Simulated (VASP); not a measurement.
Write the native input for VASP 6.6.1 that does the following.

```
Task                   : single point
Functional             : PBE
Dispersion             : D3(BJ)
Potentials or basis    : VASP PAW PBE potentials, release 64 (Cl, H)
Cutoff                 : 520 eV
k mesh                 : 1 × 1 × 1
Occupations            : fermi-dirac, width 0.02 eV
Spin                   : no spin polarisation
Dipole correction      : no
Further INCAR settings : LREAL = Auto; ALGO = Normal; EDIFF = 1e-06; NBANDS = 66
```

The structure of HCl lies in POSCAR:

```
HCl
1.0
    8.4901850000      0.0000000000      0.0000000000
    0.0000000000      8.4901850000      0.0000000000
    0.0000000000      0.0000000000      8.4901850000
Cl H
12 12
Direct
    0.5691984332      1.0019451873      1.1215892233
    0.2280869027      0.4928985646      0.3433494088
    0.0892088924      0.1971570702      0.6718581515
    0.2176631016      0.0971592492      0.2937274041
    0.7209736890      0.6579244151      0.9149506165
    0.1322586021      0.8663415462      0.9121473796
    0.9325945194      0.2227631082      1.0454189161
    0.7364032704      0.5032163610      0.2926202433
    0.6958152266      0.1282893129      0.4847126417
    0.4378232041      0.3704866266      0.9512160218
   -0.0458176117      0.7507374692      0.5375383457
    0.4335241223      0.8172024520      0.5354771421
    0.4271049453      1.0267031873      1.1798918398
    0.3515471100      0.4852897787      0.2475446648
   -0.0362182921      0.2116090521      0.5729792696
    0.2892516476      0.0276907983      0.4057862108
    0.8019731019      0.5673021259      0.8239514216
    0.0696333472      0.8773189277      0.7728689069
    1.0104373462      0.1682413281      0.9261753425
    0.7802067917      0.5486806236      0.1554029741
    0.6575475093      0.2243414013      0.3642323459
    0.4894239643      0.2277453318      0.9798490846
    0.0433795023      0.8486034168      0.4705668958
    0.5194233106      0.9367522616      0.5567369851
```

These files were run (other wordings do the same):

INCAR

```
SYSTEM = HCl
PREC     = Accurate       ! precision mode
ENCUT    = 520            ! plane-wave cutoff, eV
EDIFF    = 1E-6           ! SCF threshold, eV
ISMEAR   = -1             ! smearing method
SIGMA    = 0.02           ! smearing width, eV
LREAL    = Auto         
LASPH    = .TRUE.         ! aspherical terms in the spheres
NELM     = 100            ! most SCF steps
ALGO     = Normal         ! electronic algorithm
ISIF     = 2              ! what is computed and relaxed
LWAVE    = .FALSE.        ! write WAVECAR
LCHARG   = .TRUE.         ! write CHGCAR
GGA      = PE             ! functional
IVDW     = 12             ! dispersion correction
LELF     = .TRUE.         ! ELF
LVHAR    = .TRUE.       
NBANDS   = 66             ! bands
```

KPOINTS

```
Automatic mesh
0
G
  1 1 1
  0 0 0
```

Potentials or basis: VASP PAW PBE potentials, release 64 (Cl, H).

Command:

```bash
$ cat potpaw_PBE.64/Cl/POTCAR potpaw_PBE.64/H/POTCAR > POTCAR
$ mpirun -np 1 vasp_gam > vasp.out
```

Results of the run:

```json
{
  "Pressure": "0.1 GPa",
  "Largest force": "1.614 eV/Å",
  "Dispersion energy per atom": "-0.062 eV"
}
```

Caveat: the k points lie up to 0.74 Å⁻¹ apart; the atoms stand as in a frame of molecular dynamics.

Run time: 73 s on 1 thread of Intel(R) Xeon(R) Platinum 8488C (Sapphire Rapids), on a shared host, peak memory 0.52 GiB.
